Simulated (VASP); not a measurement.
# TiTe2 (P-3m1) in VASP: a series of runs

The runs below take TiTe2 through single point, with PBE.

All numbers are computed with VASP 6.6.1; they aren't measurements. Logs are shortened: lines on timing, memory, paths and dates and some standing lists are left out, and cuts for length are marked.

## 1. The cell of the first run

The structure is trigonal, space group P-3m1 (No. 164). Conventional cell: a = 3.642 Å, b = 3.642 Å, c = 6.268 Å, α = 90.00°, β = 90.00°, γ = 120.00°. Ti (site symmetry -3m) has 6 Te at 2.73 Å and 6 Ti at 3.64 Å within 3.7 Å. Te (site symmetry 3m) has 3 Ti at 2.73 Å and 9 Te at 3.50 to 3.64 Å within 3.7 Å.

## 2. Single point, PBE

INCAR

```
SYSTEM = TiTe2
  PREC = Accurate
  ENCUT = 520
  EDIFF = 1E-6
  ISMEAR = 0
  SIGMA = 0.03
  LREAL = .FALSE.
  LASPH = .TRUE.
  NELM = 80
  ALGO = Normal
  ISIF = 2
  LWAVE = .FALSE.
  LCHARG = .TRUE.
  GGA = PE
  LELF = .TRUE.
  LVHAR = .TRUE.
  NBANDS = 19
```

KPOINTS

```
Automatic mesh
0
G
  12 12 8
  0 0 0
```

POSCAR

```
TiTe2
1.0
    3.6423901924      0.0000000000      0.0000000000
   -1.8211950962      3.1544024371      0.0000000000
    0.0000000000      0.0000000000      6.2683169134
Ti Te
1 2
Direct
    0.0000000000      0.0000000000      0.0000000000
    0.3333333333      0.6666666667      0.2769674296
    0.6666666667      0.3333333333      0.7230325704
```

Potentials or basis: VASP PAW PBE potentials, release 64 (Ti_sv, Te).

Launch:

```
$ cat potpaw_PBE.64/Ti_sv/POTCAR potpaw_PBE.64/Te/POTCAR > POTCAR
$ mpirun -np 1 vasp_std > vasp.out
```

OUTCAR:

```text
SYSTEM = TiTe2
   PREC = Accurate
   ENCUT = 520
   EDIFF = 1E-6
   ISMEAR = 0
   LREAL = .FALSE.
   LASPH = .TRUE.
   NELM = 80
   ISIF = 2
   GGA = PE

 ion  position               nearest neighbor table
   1  0.000  0.000  0.000-   2 2.73   3 2.73   2 2.73   3 2.73   3 2.73   2 2.73
   2  0.333  0.667  0.277-   1 2.73   1 2.73   1 2.73   3 3.50   3 3.50   3 3.50
   3  0.667  0.333  0.723-   1 2.73   1 2.73   1 2.73   2 3.50   2 3.50   2 3.50

  LATTYP: Found a hexagonal cell.
 ALAT       =     3.6423901924
 C/A-ratio  =     1.7209350405

  Lattice vectors:

 A1 = (   3.6423901924,   0.0000000000,   0.0000000000)
 A2 = (  -1.8211950962,   3.1544024371,   0.0000000000)
 A3 = (   0.0000000000,   0.0000000000,   6.2683169134)

Analysis of symmetry for initial positions (statically):
=====================================================================
 Subroutine PRICEL returns:
 Original cell was already a primitive cell.

 Routine SETGRP: Setting up the symmetry group for a
 hexagonal supercell.

 Subroutine GETGRP returns: Found 12 space group operations
 (whereof 12 operations were pure point group operations)
 out of a pool of 24 trial point group operations.

The static configuration has the point symmetry D_3d.

Analysis of symmetry for dynamics (positions and initial velocities):
=====================================================================
 Subroutine PRICEL returns:
 Original cell was already a primitive cell.

 Routine SETGRP: Setting up the symmetry group for a
 hexagonal supercell.

 Subroutine GETGRP returns: Found 12 space group operations
 (whereof 12 operations were pure point group operations)
 out of a pool of 24 trial point group operations.

The dynamic configuration has the point symmetry D_3d.

 Subroutine INISYM returns: Found 12 space group operations
 (whereof 12 operations are pure point group operations),
 and found     1 'primitive' translations

----------------------------------------------------------------------------------------

                                     Primitive cell

  volume of cell :      72.0202

  direct lattice vectors                    reciprocal lattice vectors
     3.642390192  0.000000000  0.000000000     0.274544996  0.158508627  0.000000000
    -1.821195096  3.154402437  0.000000000     0.000000000  0.317017254  0.000000000
     0.000000000  0.000000000  6.268316913     0.000000000  0.000000000  0.159532457

  length of vectors
     3.642390192  3.642390192  6.268316913     0.317017254  0.317017254  0.159532457

  position of ions in fractional coordinates (direct lattice)
     0.000000000  0.000000000  0.000000000
     0.333333333  0.666666667  0.276967430
     0.666666667  0.333333333  0.723032570

  ion indices of the primitive-cell ions
   primitive index   ion index
                 1           1
                 2           2
                 3           3

----------------------------------------------------------------------------------------

 KPOINTS: Automatic mesh

Automatic generation of k-mesh.
 Grid dimensions read from file:
 generate k-points for:   12   12    8

 Generating k-lattice:

  Cartesian coordinates                     Fractional coordinates (reciprocal lattice)
     0.022878750  0.013209052  0.000000000     0.083333333  0.000000000  0.000000000
     0.000000000  0.026418105  0.000000000     0.000000000  0.083333333  0.000000000
     0.000000000  0.000000000  0.019941557     0.000000000  0.000000000  0.125000000

  Length of vectors
     0.026418105  0.026418105  0.019941557

  Shift w.r.t. Gamma in fractional coordinates (k-lattice)
     0.000000000  0.000000000  0.000000000

 Subroutine IBZKPT returns following result:
 ===========================================

 Found    131 irreducible k-points:

 Following reciprocal coordinates:
            Coordinates               Weight
  0.000000  0.000000  0.000000      1.000000
  0.083333 -0.000000  0.000000      6.000000
  0.166667  0.000000  0.000000      6.000000
  0.250000  0.000000  0.000000      6.000000
  0.333333  0.000000  0.000000      6.000000
  0.416667 -0.000000  0.000000      6.000000
[... 16 lines left out ...]
  0.166667  0.000000  0.125000      6.000000
  0.000000  0.166667  0.125000      6.000000
 [... further k-points ...]
   k-points           NKPTS =    131   k-points in BZ     NKDIM =    131   number of bands    NBANDS=     19
   number of dos      NEDOS =    301   number of ions     NIONS =      3
   total plane-waves  NPLWV =  37632
   dimension x,y,z NGX =    28 NGY =   28 NGZ =   48
   dimension x,y,z NGXF=    56 NGYF=   56 NGZF=   96
   ions per type =               1   2
   NGX,Y,Z   is equivalent  to a cutoff of  12.78, 12.78, 12.73 a.u.
   NGXF,Y,Z  is equivalent  to a cutoff of  25.56, 25.56, 25.46 a.u.
 SYSTEM =  TiTe2
   PREC   = accura    normal or accurate (medium, high low for compatibility)
   ISTART =      0    job   : 0-new  1-cont  2-samecut
   ICHARG =      2    charge: 1-file 2-atom 10-const
   ISPIN  =      1    spin polarized calculation?
   LNONCOLLINEAR =      F non collinear calculations
   LSORBIT =      F    spin-orbit coupling
   LASPH  =      T    aspherical Exc in radial PAW
   ENCUT  =  520.0 eV  38.22 Ry    6.18 a.u.   6.77  6.77 11.65*2*pi/ulx,y,z
   NELM   =     80;   NELMIN=  2; NELMDL= -5     # of ELM steps
   EDIFF  = 0.1E-05   stopping-criterion for ELM
   LREAL  =      F    real-space projection
   EDIFFG = 0.1E-04   stopping-criterion for IOM
   NSW    =      0    number of steps for IOM
   IBRION =     -1    ionic relax: 0-MD 1-quasi-New 2-CG
   NFREE  =      0    steps in history (QN), initial steepest desc. (CG)
   ISIF   =      2    stress and relaxation
   ISYM   =      2    0-nonsym 1-usesym 2-fastsym
   POTIM  = 0.5000    time-step for ionic-motion
   TEBEG  =    0.0;   TEEND  =   0.0 temperature during run
   PSTRESS=    0.0 pullay stress
   NELECT =      24.0000    total number of electrons
   NUPDOWN=      -1.0000    fix difference up-down
   EMIN   =  10.00;   EMAX   =-10.00  energy-range for DOS
   EFERMI =   0.00;   METHOD = LEGACY
   ISMEAR =     0;   SIGMA  =   0.03  broadening in eV -4-tet -1-fermi 0-gaus
   EFERMI_NEDOS =   21; number of points for ismear=-14 and -15
   IALGO  =     38    algorithm
   IMIX   =      4    mixing-type and parameters
     AMIX     =   0.40;   BMIX     =  1.00
     AMIX_MAG =   1.60;   BMIX_MAG =  1.00
  volume/ion in A,a.u.               =      24.01       162.01
  Fermi-wavevector in a.u.,A,eV,Ry     =   1.134994  2.144829 17.527194  1.288212
  Thomas-Fermi vector in A             =   2.271699
   LORBIT       =      0    0 simple, 1 ext, 2 COOP (PROOUT), +10 PAW based schemes
   GGA     = PE    functional components
   LHFCALC =     F    Hartree Fock is set to
   AEXX    =    0.0000 exact exchange contribution
   IVDW    =     0    specifies the selected vdW correction
   LEPSILON=     F    determine dielectric tensor
   LRPA    =     F    only Hartree local field effects (RPA)
 non-spin polarized calculation
 Gauss-broadening in eV      SIGMA  =   0.03
  energy-cutoff  :      520.00
  volume of cell :       72.02
 maximum number of plane-waves:      1967
   NGX = 13   NGY = 13   NGZ = 23

 number of electron      24.0000002 magnetization

 Free energy of the ion-electron system (eV)
  ---------------------------------------------------
  ext. energy  EPLUGINS =         0.00000000
  ---------------------------------------------------
  free energy    TOTEN  =       -16.04710875 eV

  energy without entropy =      -16.04673616  energy(sigma->0) =      -16.04692246

 E-fermi :   8.2340     XC(G=0): -10.4130

 val. band max:        8.2268703893   @ k =   0.4167  -0.0000   0.2500
 cond. band min:       8.2457535398   @ k =   0.3333   0.0000   0.5000
 fundamental gap:      0.0188831505
 Fermi energy:         8.2340310162

 k-point     1 :       0.0000    0.0000    0.0000
  band No.  band energies     occupation
      1     -49.0397      2.00000
      2     -25.3111      2.00000
      3     -25.3111      2.00000
      4     -25.2831      2.00000
      5      -4.8576      2.00000
      6      -2.9365      2.00000
[... 11 lines left out ...]
     18      13.5503      0.00000
     19      14.9229      0.00000

 k-point     2 :       0.0833   -0.0000    0.0000
  band No.  band energies     occupation
      1     -49.0394      2.00000
      2     -25.3154      2.00000
      3     -25.3121      2.00000
      4     -25.2821      2.00000
      5      -4.7683      2.00000
      6      -2.8877      2.00000
[... 11 lines left out ...]
     18      14.1454      0.00000
     19      15.3206      0.00000

 k-point     3 :       0.1667    0.0000    0.0000
  band No.  band energies     occupation
      1     -49.0384      2.00000
      2     -25.3272      2.00000
      3     -25.3148      2.00000
      4     -25.2793      2.00000
      5      -4.5064      2.00000
      6      -2.7504      2.00000
[... 11 lines left out ...]
     18      14.4586      0.00000
     19      15.6965      0.00000

 k-point     4 :       0.2500    0.0000    0.0000
  band No.  band energies     occupation
      1     -49.0372      2.00000
      2     -25.3432      2.00000
      3     -25.3184      2.00000
      4     -25.2754      2.00000
      5      -4.0922      2.00000
      6      -2.5566      2.00000
[... 407 lines left out ...]
     18      14.1813      0.00000
     19      15.5259      0.00000

 k-point    23 :       0.1667    0.0000    0.1250
  band No.  band energies     occupation
      1     -49.0385      2.00000
      2     -25.3272      2.00000
      3     -25.3148      2.00000
      4     -25.2793      2.00000
      5      -4.4573      2.00000
      6      -2.8551      2.00000
[... 11 lines left out ...]
     18      14.6730      0.00000
     19      15.6290      0.00000

 k-point    24 :       0.0000    0.1667    0.1250
  band No.  band energies     occupation
      1     -49.0385      2.00000
      2     -25.3272      2.00000
      3     -25.3148      2.00000
      4     -25.2793      2.00000
      5      -4.4626      2.00000
      6      -2.8425      2.00000
[... 11 lines left out ...]
     18      14.2535      0.00000
     19      15.2013      0.00000

 [... further k-points ...]

------------------------ aborting loop because EDIFF is reached ----------------------------------------

  FORCE on cell =-STRESS in cart. coord.  units (eV):
  Direction    XX          YY          ZZ          XY          YZ          ZX
  --------------------------------------------------------------------------------------
  -------------------------------------------------------------------------------------
  Total        2.6573070      2.6573070      2.6632304      0.0000000      0.0000000      0.0000000
  in kB       59.1150153     59.1150153     59.2467886      0.0000000      0.0000000      0.0000000
  external PRESSURE =      59.1589398 kB  Pullay stress =       0.0000000 kB

 VOLUME and BASIS-vectors are now :
 -----------------------------------------------------------------------------
  energy-cutoff  :      520.00
  volume of cell :       72.02
      direct lattice vectors                 reciprocal lattice vectors
     3.642390192  0.000000000  0.000000000     0.274544996  0.158508627  0.000000000
    -1.821195096  3.154402437  0.000000000     0.000000000  0.317017254  0.000000000
     0.000000000  0.000000000  6.268316913     0.000000000  0.000000000  0.159532457

 POSITION                                       TOTAL-FORCE (eV/Angst)
 -----------------------------------------------------------------------------------
      0.00000      0.00000      0.00000         0.000000      0.000000      0.000000
     -0.00000      2.10293      1.73612         0.000000      0.000000      0.012433
      1.82120      1.05147      4.53220        -0.000000      0.000000     -0.012433
 -----------------------------------------------------------------------------------
    total drift:                                0.000000     -0.000000      0.000000

  FREE ENERGIE OF THE ION-ELECTRON SYSTEM (eV)
  ---------------------------------------------------
  free  energy   TOTEN  =       -16.0471087514 eV

  energy  without entropy=      -16.0467361620  energy(sigma->0) =      -16.04692246
```

Wall time 6.4 min (1 thread of AMD EPYC 7R13, shared host); peak memory 0.31 GiB.

What came out:

```
Free energy            : -16.0471 eV
Pressure               : 5.9 GPa
Largest force          : 0.012 eV/Å
Band gap on the k mesh : zero (bands 12 and 13 overlap by 0.90 eV)
```

Forces in eV/Å, atoms in the order of the input:
```
Ti   0.000  0.000  0.000
Te   0.000  0.000  0.012
Te   0.000  0.000 -0.012
```

Levels at points of the mesh, in eV from the Fermi level:
| k point | band 8 | band 9 | band 10 | band 11 | band 12 | band 13 | band 14 | band 15 | band 16 | band 17 |
| --- | --- | --- | --- | --- | --- | --- | --- | --- | --- | --- |
| (0.00, 0.00, 0.00) | -1.59 | -1.59 | 0.18 | 0.48 | 0.48 | 0.90 | 1.43 | 1.43 | 3.13 | 3.13 |
| (0.50, 0.00, 0.00) | -4.12 | -3.09 | -2.62 | -1.71 | -1.24 | -0.08 | 1.39 | 1.76 | 2.47 | 3.70 |
| (0.00, 0.00, 0.50) | -3.28 | -1.47 | -1.47 | 0.47 | 0.47 | 0.89 | 0.89 | 1.19 | 3.83 | 3.83 |
| (0.50, 0.00, 0.50) | -5.25 | -2.71 | -2.17 | -0.86 | -0.48 | -0.35 | 1.38 | 1.76 | 2.57 | 3.90 |

Caveat: the cell stands under pressure; spin-orbit coupling is left out, which moves the levels of the heavy elements.

## 3. Single point, PBE

This run uses another cell than the first one, of 24.86 Å³/atom.

INCAR

```
PREC     = Accurate       # precision mode
ENCUT    = 520            # plane-wave cutoff, eV
EDIFF    = 1E-6           # SCF threshold, eV
ISMEAR   = 0              # smearing method
SIGMA    = 0.03           # smearing width, eV
LREAL    = False          # projectors in reciprocal space
LASPH    = True           # aspherical terms in the spheres
NELM     = 60             # most SCF steps
ALGO     = Normal         # electronic algorithm
ISIF     = 2              # what is computed and relaxed
LWAVE    = False          # write WAVECAR
LCHARG   = True           # write CHGCAR
GGA      = PE             # functional
LELF     = True           # ELF
LVHAR    = True         
NBANDS   = 19             # bands
```

KPOINTS

```
regular mesh
0
Gamma
  12 12 8
```

POSCAR

```
TiTe2
1.0
    3.6805973767      0.0000000000      0.0000000000
   -1.8402986883      3.1874908293      0.0000000000
    0.0000000000      0.0000000000      6.3573993333
Ti Te
1 2
Direct
    0.0000000000      0.0000000000      0.0000000000
    0.3333333333      0.6666666667      0.2726882303
    0.6666666667      0.3333333333      0.7273117697
```

Potentials or basis: VASP PAW PBE potentials, release 64 (Ti_sv, Te).

Launch:

```
$ cat potpaw_PBE.64/Ti_sv/POTCAR potpaw_PBE.64/Te/POTCAR > POTCAR
$ mpirun -np 1 vasp_std > vasp.out
```

OUTCAR:

```text
PREC = Accurate
   ENCUT = 520
   EDIFF = 1E-6
   ISMEAR = 0
   LREAL = False
   LASPH = True
   NELM = 60
   ISIF = 2
   GGA = PE

 ion  position               nearest neighbor table
   1  0.000  0.000  0.000-   2 2.74   3 2.74   2 2.74   3 2.74   3 2.74   2 2.74
   2  0.333  0.667  0.273-   1 2.74   1 2.74   1 2.74   3 3.59   3 3.59   3 3.59
   3  0.667  0.333  0.727-   1 2.74   1 2.74   1 2.74   2 3.59   2 3.59   2 3.59

  LATTYP: Found a hexagonal cell.
 ALAT       =     3.6805973767
 C/A-ratio  =     1.7272737772

  Lattice vectors:

 A1 = (   3.6805973767,   0.0000000000,   0.0000000000)
 A2 = (  -1.8402986883,   3.1874908293,   0.0000000000)
 A3 = (   0.0000000000,   0.0000000000,   6.3573993333)

Analysis of symmetry for initial positions (statically):
=====================================================================
 Subroutine PRICEL returns:
 Original cell was already a primitive cell.

 Routine SETGRP: Setting up the symmetry group for a
 hexagonal supercell.

 Subroutine GETGRP returns: Found 12 space group operations
 (whereof 12 operations were pure point group operations)
 out of a pool of 24 trial point group operations.

[... 163 lines left out ...]

 E-fermi :   7.7690     XC(G=0): -10.2360

 val. band max:        7.7677234334   @ k =   0.4167   0.0000   0.2500
 cond. band min:       7.7749141956   @ k =   0.4167   0.0000   0.1250
 fundamental gap:      0.0071907622
 Fermi energy:         7.7690283872

 k-point     1 :       0.0000    0.0000    0.0000
  band No.  band energies     occupation
      1     -49.5799      2.00000
      2     -25.8473      2.00000
      3     -25.8473      2.00000
      4     -25.8114      2.00000
      5      -5.0848      2.00000
      6      -3.3350      2.00000
[... 505 lines left out ...]
      6      -3.2401      2.00000
[... 11 lines left out ...]
     18      13.7914      0.00000
     19      14.6602      0.00000

 [... further k-points ...]

------------------------ aborting loop because EDIFF is reached ----------------------------------------

  FORCE on cell =-STRESS in cart. coord.  units (eV):
  Direction    XX          YY          ZZ          XY          YZ          ZX
  --------------------------------------------------------------------------------------
  -------------------------------------------------------------------------------------
  Total        1.8455304      1.8455304      1.8511180      0.0000000      0.0000000      0.0000000
  in kB       39.6446920     39.6446920     39.7647217      0.0000000      0.0000000      0.0000000
  external PRESSURE =      39.6847019 kB  Pullay stress =       0.0000000 kB

 VOLUME and BASIS-vectors are now :
 -----------------------------------------------------------------------------
  energy-cutoff  :      520.00
  volume of cell :       74.58
      direct lattice vectors                 reciprocal lattice vectors
     3.680597377  0.000000000  0.000000000     0.271695026  0.156863196  0.000000000
    -1.840298688  3.187490829  0.000000000     0.000000000  0.313726393  0.000000000
     0.000000000  0.000000000  6.357399333     0.000000000  0.000000000  0.157297025

 POSITION                                       TOTAL-FORCE (eV/Angst)
 -----------------------------------------------------------------------------------
      0.00000      0.00000      0.00000        -0.000000      0.000000      0.000000
     -0.00000      2.12499      1.73359        -0.000000      0.000000      0.010655
      1.84030      1.06250      4.62381         0.000000      0.000000     -0.010655
 -----------------------------------------------------------------------------------
    total drift:                               -0.000000     -0.000000     -0.000000

  FREE ENERGIE OF THE ION-ELECTRON SYSTEM (eV)
  ---------------------------------------------------
  free  energy   TOTEN  =       -16.1256915919 eV

  energy  without entropy=      -16.1252578614  energy(sigma->0) =      -16.12547473
```

stdout:

```text
POSCAR found type information on POSCAR TiTe
 POSCAR found :  2 types and       3 ions
 scaLAPACK will be used
 LDA part: xc-table for (Slater+PW92), standard interpolation
 POSCAR, INCAR and KPOINTS ok, starting setup
 FFT: planning ... GRIDC
 FFT: planning ... GRID_SOFT
 FFT: planning ... GRID
 WAVECAR not read
 entering main loop
```

It took 6 min on 1 thread of AMD EPYC 7R13, shared host; peak memory 0.32 GiB.

What came out:

| Property | Result |
| --- | --- |
| Free energy | -16.1257 eV |
| Pressure | 4.0 GPa |
| Largest force | 0.011 eV/Å |
| Band gap on the k mesh | zero (bands 12 and 13 overlap by 0.88 eV) |

Forces on the atoms (eV/Å):
```
Ti   0.000  0.000  0.000
Te   0.000  0.000  0.011
Te   0.000  0.000 -0.011
```

Levels at points of the mesh, in eV from the Fermi level:
```csv
k point,band 10,band 11,band 12,band 13,band 14,band 15
"(0.00, 0.00, 0.00)",0.22,0.45,0.45,0.75,1.32,1.32
"(0.50, 0.00, 0.00)",-2.56,-1.72,-1.18,-0.06,1.31,1.67
"(0.00, 0.00, 0.50)",-1.50,0.44,0.44,0.87,0.87,1.11
"(0.50, 0.00, 0.50)",-2.11,-0.92,-0.43,-0.42,1.30,1.66
```

Caveat: the cell stands under pressure; spin-orbit coupling is left out, which moves the levels of the heavy elements; this functional lacks dispersion, which binds layers or chains, so the pressure and a relaxed spacing across them are unreliable.
